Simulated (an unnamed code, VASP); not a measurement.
## ZnS in VASP and in the unnamed code

```
CELL_PARAMETERS angstrom
1.90594 1.10325 9.35486
-1.90099 1.09468 9.35486
-0.00495 -2.19793 9.35486
ATOMIC_POSITIONS crystal
Zn 0.99931 0.00066 0.99998
Zn 0.22264 0.22192 0.22229
Zn 0.44442 0.44472 0.44456
S 0.08207 0.08446 0.08325
S 0.52919 0.52646 0.52784
S 0.30570 0.30510 0.30540
```

Change from the starting cell: shear_xy strain +0.5%.

Alike in both runs: task single point; functional PBE; k mesh 8 × 8 × 8; occupations fermi-dirac, width 0.02 eV; no spin polarisation.

|  | VASP | unnamed code |
| --- | --- | --- |
| version | VASP 6.6.1 | unnamed code |
| potentials or method | VASP PAW PBE potentials, release 64 (Zn, S) | plane waves, PAW |
| plane-wave cutoff (eV) | 520 | 420 |
| valence electrons in the cell | 54 | 54 |

The unnamed code gave:

- gap on the k mesh at the Fermi level (eV): 2.18
- pressure (GPa): 2.3
- traceless stress, the component that is largest in VASP (GPa): -0.15

Q: What did VASP give for the same quantities?

A: gap on the k mesh at the Fermi level (eV): 2.19; pressure (GPa): 2.4; traceless stress, the component that is largest in VASP (GPa): -0.15.

With one functional, cell and mesh, what is left measures potentials, basis and numerics.

Run times:

|  | VASP | unnamed code |
| --- | --- | --- |
| wall time | not given | 27 s |
| run on | 1 core | 4 threads |
| processor | virtual AMD Turin | Intel Xeon at 2.7 GHz |
| launch command | `mpirun -np 1 vasp_std > vasp.out` | `dft run input.yaml --threads 4 --pin off --max-ram 4608MiB --backend cpu --events-out ev --progress --plain --runs-dir out` |

Each time is that of a single run on a host shared with other jobs, which can slow it. A run may also have computed things that aren't shown. The unnamed code was a development build. These times show the scale of the cost.
